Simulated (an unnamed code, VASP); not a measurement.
Tl5Ir in VASP and in the unnamed code

```
Tl Ir
1.0
     3.45576    0.00000    0.00000
    -1.72788    2.99278    0.00000
     0.00000    0.00000   15.73550
Tl Ir
5 1
Direct
  0.33333 0.66667 0.12796
  0.66667 0.33333 0.30917
  0.33333 0.66667 0.50000
  0.66667 0.33333 0.69083
  0.33333 0.66667 0.87204
  0.00000 0.00000 0.00000
```

Alike in both runs: functional PBE; k mesh 12 × 12 × 4; occupations gaussian, width 0.1 eV; no spin polarisation.

The unnamed code relaxed the structure, and its values are those at the end. VASP's run is a single point on that final structure, the one shown.

```csv
,VASP,unnamed code
version,VASP 6.6.1,unnamed code
potentials or method,"VASP PAW PBE potentials, release 64 (Tl_d, Ir)","scalar-relativistic, plane waves, PAW"
plane-wave cutoff (eV),520,420
valence electrons in the cell,74,82
```

VASP gave:

| Property | Result |
| --- | --- |
| gap on the k mesh at the Fermi level (eV) | none |
| pressure (GPa) | 0.0 |
| rms of the force components (eV/Å) | 0.004 |

**Question.** What did the unnamed code give for the same quantities?

**Answer.** gap on the k mesh at the Fermi level (eV): none; pressure (GPa): 0.0; rms of the force components (eV/Å): 0.001.

A gap of «none» marks a metal or a gap that the smearing closes. With one functional, cell and mesh, what is left measures potentials, basis and numerics. VASP's potentials hold 74 valence electrons a cell and the unnamed code's 82, so a difference there can come from the potentials and not from the codes.

Spin-orbit coupling is off throughout.

Time and hardware:

|  | VASP | unnamed code |
| --- | --- | --- |
| wall time | not given | 8.2 min |
| run on | 1 core | 1 thread |
| processor | virtual AMD Turin | Arm Neoverse N1 |
| launch command | `mpirun -np 1 vasp_std > vasp.out` | `dft run input.yaml --threads 1 --pin off --max-ram 2560MiB --backend cpu --events-out ev --progress --plain --runs-dir out` |

Each run was timed once on a shared host, so it is rough. The unnamed code's time covers its whole relaxation, of 7 steps. The unnamed code was a development build. These times show the scale of the cost.
